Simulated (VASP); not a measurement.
# CoGe3 (Pm-3m) in VASP: further runs, part 2 of 2

VASP 6.6.1. The steps go on from the part before.

### Step 4. Single point, r2SCAN

Input file POSCAR:

```
CoGe3
1.0
    3.9922210234      0.0000000000      0.0000000000
    0.0000000000      3.9922210234      0.0000000000
    0.0000000000      0.0000000000      3.9922210234
Ge Co
3 1
Direct
    0.0000000000      0.5000000000      0.5000000000
    0.5000000000      0.0000000000      0.5000000000
    0.5000000000      0.5000000000      0.0000000000
    0.0000000000      0.0000000000      0.0000000000
```

Input file INCAR.step1:

```
SYSTEM = CoGe3
  PREC = Accurate
  ENCUT = 520
  ISMEAR = 0
  SIGMA = 0.1
  LREAL = .FALSE.
  LASPH = .TRUE.
  NELM = 80
  NBANDS = 34
  GGA = PE
  ALGO = Normal
  EDIFF = 1E-4
  LWAVE = .TRUE.
  LCHARG = .FALSE.
```

Input file INCAR.step2:

```
SYSTEM = CoGe3
  PREC = Accurate
  ENCUT = 520
  EDIFF = 1E-7
  ISMEAR = 0
  SIGMA = 0.1
  LREAL = .FALSE.
  LASPH = .TRUE.
  NELM = 80
  ALGO = Normal
  ISIF = 2
  LWAVE = .FALSE.
  LCHARG = .TRUE.
  METAGGA = R2SCAN
  LMIXTAU = .TRUE.
  LELF = .TRUE.
  LVHAR = .TRUE.
  NBANDS = 34
  ISTART = 1
```

Input file KPOINTS:

```
regular mesh
0
G
  10 10 10
  0 0 0
```

Potentials or basis: VASP PAW PBE potentials, release 64 (Ge_d, Co).

Launch:

```console
$ cat potpaw_PBE.64/Ge_d/POTCAR potpaw_PBE.64/Co/POTCAR > POTCAR
$ cp INCAR.step1 INCAR
$ mpirun -np 1 vasp_std > vasp.out
$ cp INCAR.step2 INCAR
$ mpirun -np 1 vasp_std > vasp.out
```

OUTCAR:

```text
SYSTEM = CoGe3
   PREC = Accurate
   ENCUT = 520
   EDIFF = 1E-7
   ISMEAR = 0
   LREAL = .FALSE.
   LASPH = .TRUE.
   NELM = 80
   ISIF = 2
   METAGGA = R2SCAN
   ISTART = 1

 ion  position               nearest neighbor table
   1  0.000  0.500  0.500-   2 2.82   3 2.82   4 2.82   3 2.82   4 2.82   2 2.82   4 2.82   4 2.82
                             2 2.82   3 2.82   3 2.82   2 2.82
   2  0.500  0.000  0.500-   1 2.82   3 2.82   4 2.82   3 2.82   4 2.82   1 2.82   3 2.82   3 2.82
                             1 2.82   4 2.82   4 2.82   1 2.82
   3  0.500  0.500  0.000-   1 2.82   2 2.82   4 2.82   1 2.82   2 2.82   2 2.82   4 2.82   2 2.82
                             1 2.82   4 2.82   1 2.82   4 2.82
   4  0.000  0.000  0.000-   1 2.82   2 2.82   3 2.82   1 2.82   2 2.82   1 2.82   3 2.82   1 2.82
                             2 2.82   3 2.82   2 2.82   3 2.82

  LATTYP: Found a simple cubic cell.
 ALAT       =     3.9922210234

  Lattice vectors:

 A1 = (   3.9922210234,   0.0000000000,   0.0000000000)
 A2 = (   0.0000000000,   3.9922210234,   0.0000000000)
 A3 = (   0.0000000000,   0.0000000000,   3.9922210234)

Analysis of symmetry for initial positions (statically):
=====================================================================
 Subroutine PRICEL returns:
 Original cell was already a primitive cell.

 Routine SETGRP: Setting up the symmetry group for a
 simple cubic supercell.

 Subroutine GETGRP returns: Found 48 space group operations
 (whereof 48 operations were pure point group operations)
 out of a pool of 48 trial point group operations.

The static configuration has the point symmetry O_h .

Analysis of symmetry for dynamics (positions and initial velocities):
=====================================================================
 Subroutine PRICEL returns:
 Original cell was already a primitive cell.
[... 123 lines left out ...]
   NELECT =      51.0000    total number of electrons
   NUPDOWN=      -1.0000    fix difference up-down
   EMIN   =  10.00;   EMAX   =-10.00  energy-range for DOS
   EFERMI =   0.00;   METHOD = LEGACY
   ISMEAR =     0;   SIGMA  =   0.10  broadening in eV -4-tet -1-fermi 0-gaus
   EFERMI_NEDOS =   21; number of points for ismear=-14 and -15
   IALGO  =     38    algorithm
   IMIX   =      4    mixing-type and parameters
     AMIX     =   0.40;   BMIX     =  1.00
     AMIX_MAG =   1.60;   BMIX_MAG =  1.00
  volume/ion in A,a.u.               =      15.91       107.34
  Fermi-wavevector in a.u.,A,eV,Ry     =   1.520724  2.873751 31.464841  2.312601
  Thomas-Fermi vector in A             =   2.629536
   LORBIT       =      0    0 simple, 1 ext, 2 COOP (PROOUT), +10 PAW based schemes
   METAGGA = R2SCAN    functional components
   LHFCALC =     F    Hartree Fock is set to
   AEXX    =    0.0000 exact exchange contribution
   IVDW    =     0    specifies the selected vdW correction
   LEPSILON=     F    determine dielectric tensor
   LRPA    =     F    only Hartree local field effects (RPA)
 non-spin polarized calculation
 Gauss-broadening in eV      SIGMA  =   0.10
  energy-cutoff  :      520.00
  volume of cell :       63.63
 maximum number of plane-waves:      1743
 NGX is ok and might be reduce to    30
   NGX = 15   NGY = 15   NGZ = 15

 number of electron      50.9999951 magnetization

 Free energy of the ion-electron system (eV)
  ---------------------------------------------------
  ext. energy  EPLUGINS =         0.00000000
  ---------------------------------------------------
  free energy    TOTEN  =       -52.20376768 eV

  energy without entropy =      -52.18746005  energy(sigma->0) =      -52.19561387

 E-fermi :   7.9628     XC(G=0): -13.1433

 val. band max:        7.9320257960   @ k =   0.5000   0.5000   0.3000
 cond. band min:       8.0002134252   @ k =   0.5000   0.4000   0.0000
 fundamental gap:      0.0681876292
 Fermi energy:         7.9627949434

 k-point     1 :       0.0000    0.0000    0.0000
  band No.  band energies     occupation
      1     -17.7060      2.00000
      2     -17.7060      2.00000
      3     -17.7060      2.00000
      4     -17.7056      2.00000
      5     -17.5868      2.00000
      6     -17.5868      2.00000
[... 877 lines left out ...]
     33      14.0986      0.00000
     34      17.0713      0.00000

 [... further k-points ...]
[... 5 lines left out ...]
  --------------------------------------------------------------------------------------
  -------------------------------------------------------------------------------------
  Total       -1.3768836     -1.3768836     -1.3768836      0.0000000     -0.0000000      0.0000000
  in kB      -34.6708181    -34.6708181    -34.6708181      0.0000000     -0.0000000      0.0000000
  external PRESSURE =     -34.6708181 kB  Pullay stress =       0.0000000 kB

 VOLUME and BASIS-vectors are now :
 -----------------------------------------------------------------------------
  energy-cutoff  :      520.00
  volume of cell :       63.63
      direct lattice vectors                 reciprocal lattice vectors
     3.992221023  0.000000000  0.000000000     0.250487133  0.000000000  0.000000000
     0.000000000  3.992221023  0.000000000     0.000000000  0.250487133  0.000000000
     0.000000000  0.000000000  3.992221023     0.000000000  0.000000000  0.250487133

 POSITION                                       TOTAL-FORCE (eV/Angst)
 -----------------------------------------------------------------------------------
      0.00000      1.99611      1.99611         0.000000      0.000000      0.000000
      1.99611      0.00000      1.99611         0.000000      0.000000      0.000000
      1.99611      1.99611      0.00000         0.000000      0.000000      0.000000
      0.00000      0.00000      0.00000         0.000000      0.000000      0.000000
 -----------------------------------------------------------------------------------
    total drift:                                0.000000      0.000000     -0.000000

  FREE ENERGIE OF THE ION-ELECTRON SYSTEM (eV)
  ---------------------------------------------------
  free  energy   TOTEN  =       -52.2037676844 eV

  energy  without entropy=      -52.1874600503  energy(sigma->0) =      -52.19561387
```

It took 7 min on 1 thread of Intel Xeon 6975P-C (Granite Rapids), shared host; peak memory 0.23 GiB.

What came out:

- Free energy: -52.2038 eV
- Pressure: -3.5 GPa
- Band gap on the k mesh: zero (an odd number of electrons rules out a gap without spin polarisation)

Levels at points of the mesh, in eV from the Fermi level:
```
           k point  band 22  band 23  band 24  band 25  band 26  band 27  band 28  band 29
(0.00, 0.00, 0.00)    -0.94    -0.94    -0.94    -0.23    -0.23     0.74     3.59     3.59
(0.50, 0.00, 0.00)    -0.93    -0.89    -0.61    -0.61     0.42     0.42     0.80     0.94
(0.50, 0.50, 0.00)    -0.98    -0.79    -0.78    -0.08     0.54     1.40     1.40     2.44
(0.50, 0.50, 0.50)    -5.23    -0.71    -0.71    -0.67    -0.16    -0.16    -0.16     8.81
```

Caveat: the cell stands under tension; the PAW data sets were made with another functional, which shifts forces and pressure a little; the run has no spin polarisation. Spin polarisation is off, so any magnetic state and its effect on volume and gap are missing.

### Step 5. Relaxation of cell and atoms, PBE

Input file INCAR:

```
SYSTEM = CoGe3
PREC = Accurate
ENCUT = 600
EDIFF = 1E-7
ISMEAR = 0
SIGMA = 0.1
LREAL = .FALSE.
LASPH = .TRUE.
NELM = 80
ALGO = Normal
ISIF = 3
LWAVE = .FALSE.
LCHARG = .FALSE.
GGA = PE
IBRION = 2
NSW = 80
EDIFFG = -0.01
```

KPOINTS is that of step 4.

POSCAR is that of step 4.

Launch:

```console
$ cat potpaw_PBE.64/Ge_d/POTCAR potpaw_PBE.64/Co/POTCAR > POTCAR
$ mpirun -np 1 vasp_std > vasp.out
```

Run time: 2.1 min. Hardware: 1 thread of Intel Xeon 6975P-C (Granite Rapids), shared host; peak memory 0.25 GiB.

It converged, with:

```yaml
Free_energy: -18.9346 eV
Relaxed_volume: 15.93 Å³/atom
Relaxed_cell: a = 3.994 Å, b = 3.994 Å, c = 3.994 Å, α = 90.00°, β = 90.00°, γ = 90.00°
Space_group_after_relaxing_to_0.1_Å: Pm-3m (No. 221)
Energy_gained_by_relaxing: 0.0 meV/atom
Ionic_steps: 2
Pressure_after_relaxing: -0.1 GPa
Band_gap_on_the_k_mesh: zero (an odd number of electrons rules out a gap without spin polarisation)
```

Final structure:
```cif
data_structure
_symmetry_space_group_name_H-M 'P 1'
_symmetry_Int_Tables_number 1
_cell_length_a 3.9942
_cell_length_b 3.9942
_cell_length_c 3.9942
_cell_angle_alpha 90.000
_cell_angle_beta 90.000
_cell_angle_gamma 90.000
_cell_volume 63.72
loop_
_atom_site_label
_atom_site_type_symbol
_atom_site_fract_x
_atom_site_fract_y
_atom_site_fract_z
_atom_site_occupancy
Ge1 Ge 0.00000 0.50000 0.50000 1
Ge2 Ge 0.50000 0.00000 0.50000 1
Ge3 Ge 0.50000 0.50000 0.00000 1
Co1 Co 0.00000 0.00000 0.00000 1
```

Levels at points of the mesh, in eV from the Fermi level:
| k point | band 22 | band 23 | band 24 | band 25 | band 26 | band 27 | band 28 | band 29 |
| --- | --- | --- | --- | --- | --- | --- | --- | --- |
| (0.00, 0.00, 0.00) | -0.92 | -0.92 | -0.92 | -0.19 | -0.19 | 0.51 | 3.48 | 3.48 |
| (0.50, 0.00, 0.00) | -0.87 | -0.83 | -0.47 | -0.47 | 0.41 | 0.41 | 0.68 | 0.73 |
| (0.50, 0.50, 0.00) | -0.97 | -0.68 | -0.67 | 0.00 | 0.43 | 1.24 | 1.24 | 2.40 |
| (0.50, 0.50, 0.50) | -4.91 | -0.71 | -0.60 | -0.60 | -0.18 | -0.18 | -0.18 | 8.32 |

Caveat: the run has no spin polarisation. Spin polarisation is off, so any magnetic state and its effect on volume and gap are missing.

### Step 6. Relaxation of cell and atoms, PBE

Input file INCAR:

```
  PREC = Accurate
  ENCUT = 600
  EDIFF = 1E-6
  ISMEAR = 0
  SIGMA = 0.1
  LREAL = False
  LASPH = True
  NELM = 100
  ALGO = Normal
  ISIF = 3
  LWAVE = False
  LCHARG = False
  GGA = PE
  IBRION = 2
  NSW = 100
  EDIFFG = -0.01
```

Input file KPOINTS:

```
Automatic mesh
0
Gamma
  10 10 10
```

Input file POSCAR:

```
CoGe3
1.0
    3.9945493910      0.0000000000      0.0000000000
    0.0000000000      3.9945493910      0.0000000000
    0.0000000000      0.0000000000      3.9945493910
Ge Co
3 1
Direct
    0.0000000000      0.5000000000      0.5000000000
    0.5000000000      0.0000000000      0.5000000000
    0.5000000000      0.5000000000      0.0000000000
    0.0000000000      0.0000000000      0.0000000000
```

Potentials or basis: VASP PAW PBE potentials, release 64 (Ge_d, Co).

Launch:

```console
$ cat potpaw_PBE.64/Ge_d/POTCAR potpaw_PBE.64/Co/POTCAR > POTCAR
$ mpirun -np 1 vasp_std > vasp.out
```

OUTCAR:

```text
PREC = Accurate
   ENCUT = 600
   EDIFF = 1E-6
   ISMEAR = 0
   LREAL = False
   LASPH = True
   NELM = 100
   ISIF = 3
   GGA = PE
   IBRION = 2
   NSW = 100
   EDIFFG = -0.01

 ion  position               nearest neighbor table
   1  0.000  0.500  0.500-   2 2.82   3 2.82   4 2.82   3 2.82   4 2.82   2 2.82   4 2.82   4 2.82
                             2 2.82   3 2.82   3 2.82   2 2.82
   2  0.500  0.000  0.500-   1 2.82   3 2.82   4 2.82   3 2.82   4 2.82   1 2.82   3 2.82   3 2.82
                             1 2.82   4 2.82   4 2.82   1 2.82
   3  0.500  0.500  0.000-   1 2.82   2 2.82   4 2.82   1 2.82   2 2.82   2 2.82   4 2.82   2 2.82
                             1 2.82   4 2.82   1 2.82   4 2.82
[... 999 lines left out ...]
  Total       -0.0165503     -0.0165503     -0.0165503     -0.0000000     -0.0000000      0.0000000
  in kB       -0.4160177     -0.4160177     -0.4160177     -0.0000000     -0.0000000      0.0000000
  external PRESSURE =      -0.4160177 kB  Pullay stress =       0.0000000 kB

 VOLUME and BASIS-vectors are now :
 -----------------------------------------------------------------------------
  energy-cutoff  :      600.00
  volume of cell :       63.74
      direct lattice vectors                 reciprocal lattice vectors
     3.994549391  0.000000000  0.000000000     0.250341128  0.000000000  0.000000000
     0.000000000  3.994549391  0.000000000     0.000000000  0.250341128  0.000000000
     0.000000000  0.000000000  3.994549391     0.000000000  0.000000000  0.250341128

 POSITION                                       TOTAL-FORCE (eV/Angst)
 -----------------------------------------------------------------------------------
      0.00000      1.99727      1.99727         0.000000      0.000000      0.000000
      1.99727      0.00000      1.99727         0.000000      0.000000      0.000000
      1.99727      1.99727      0.00000         0.000000      0.000000      0.000000
      0.00000      0.00000      0.00000         0.000000      0.000000      0.000000
 -----------------------------------------------------------------------------------
    total drift:                                0.000000     -0.000000     -0.000000

  FREE ENERGIE OF THE ION-ELECTRON SYSTEM (eV)
  ---------------------------------------------------
  free  energy   TOTEN  =       -18.9346221423 eV

  energy  without entropy=      -18.9181207458  energy(sigma->0) =      -18.92637144

 reached required accuracy - stopping structural energy minimisation
```

OSZICAR:

```text
N       E                     dE             d eps       ncg     rms          rms(c)
DAV:   1     0.436680170484E+03    0.43668E+03   -0.26473E+04  3840   0.504E+03
DAV:   2     0.532362821142E+02   -0.38344E+03   -0.37461E+03  3360   0.853E+02
DAV:   3    -0.158333983759E+02   -0.69070E+02   -0.67529E+02  3636   0.227E+02
DAV:   4    -0.198737710363E+02   -0.40404E+01   -0.39626E+01  3944   0.606E+01
DAV:   5    -0.199768130035E+02   -0.10304E+00   -0.10301E+00  4286   0.978E+00    0.117E+01
DAV:   6    -0.314234849026E+02   -0.11447E+02   -0.53744E+01  3620   0.688E+01    0.311E+01
DAV:   7    -0.194071897601E+02    0.12016E+02   -0.18637E+01  3664   0.590E+01    0.802E+00
DAV:   8    -0.189328123362E+02    0.47438E+00   -0.46064E+00  3972   0.140E+01    0.138E+00
DAV:   9    -0.189353843341E+02   -0.25720E-02   -0.32942E-01  3670   0.379E+00    0.362E-01
DAV:  10    -0.189346644504E+02    0.71988E-03   -0.16736E-02  4130   0.160E+00    0.125E-01
DAV:  11    -0.189346319416E+02    0.32509E-04   -0.10306E-03  4530   0.477E-01    0.819E-02
DAV:  12    -0.189346267116E+02    0.52300E-05   -0.95764E-05  4492   0.115E-01    0.269E-02
DAV:  13    -0.189346218175E+02    0.48941E-05   -0.18518E-05  4440   0.536E-02    0.541E-03
DAV:  14    -0.189346221423E+02   -0.32480E-06   -0.15977E-06  2644   0.178E-02
   1 F= -.18934622E+02 E0= -.18926371E+02  d E =-.189346E+02
```

CONTCAR:

```text
CoGe3
   1.00000000000000
     3.9945493910000001    0.0000000000000000    0.0000000000000000
     0.0000000000000000    3.9945493910000001    0.0000000000000000
     0.0000000000000000    0.0000000000000000    3.9945493910000001
  Ge              Co
     3     1
Direct
     0.0000000000000000    0.5000000000000000    0.5000000000000000
     0.5000000000000000    0.0000000000000000    0.5000000000000000
     0.5000000000000000    0.5000000000000000    0.0000000000000000
     0.0000000000000000    0.0000000000000000    0.0000000000000000

  0.00000000E+00  0.00000000E+00  0.00000000E+00
  0.00000000E+00  0.00000000E+00  0.00000000E+00
  0.00000000E+00  0.00000000E+00  0.00000000E+00
  0.00000000E+00  0.00000000E+00  0.00000000E+00
```

It took 86 s on 1 thread of Intel Xeon 6975P-C (Granite Rapids), shared host; peak memory 0.24 GiB.

Results:

```
Free energy             : -18.9346 eV
Pressure after relaxing : 0.0 GPa
Band gap on the k mesh  : zero (an odd number of electrons rules out a gap without spin polarisation)
```

Final structure:
```xyz
4
Lattice="3.9945 0.0000 0.0000 0.0000 3.9945 0.0000 0.0000 0.0000 3.9945" Properties=species:S:1:pos:R:3 pbc="T T T"
Ge    0.0000    1.9973    1.9973
Ge    1.9973    0.0000    1.9973
Ge    1.9973    1.9973    0.0000
Co    0.0000    0.0000    0.0000
```

Caveat: the relaxation stopped at its first step, so nothing moved; the run has no spin polarisation. Spin polarisation is off, so any magnetic state and its effect on volume and gap are missing.

### Step 7. Summary

```tsv
task	level	cell	k mesh	cutoff (eV)	gap on the mesh (eV)	pressure (GPa)
single point	PBE	a = 3.995 Å, 4 atoms	6 × 6 × 6	520	none	0.4
single point	PBE	a = 3.992 Å, 4 atoms	10 × 10 × 10	520	none	0.1
single point	r2SCAN	a = 3.992 Å, 4 atoms	10 × 10 × 10	520	none	-3.5
relaxation of cell and atoms	PBE	relaxed from a = 3.992 Å, 4 atoms	10 × 10 × 10	600	none	-0.1
relaxation of cell and atoms	PBE	relaxed from a = 3.995 Å, 4 atoms	10 × 10 × 10	600	none	0.0
```

Alike in all rows: potentials or basis VASP PAW PBE potentials, release 64 (Ge_d, Co); no spin polarisation; smearing gaussian 0.1 eV.

Caveats: the run has no spin polarisation; the cell stands under tension (at least some runs); the PAW data sets were made with another functional, which shifts forces and pressure a little (at least some runs); the relaxation stopped at its first step, so nothing moved (at least some runs).

Total energies depend on the potentials used, so only differences within one code and one set of settings carry meaning.
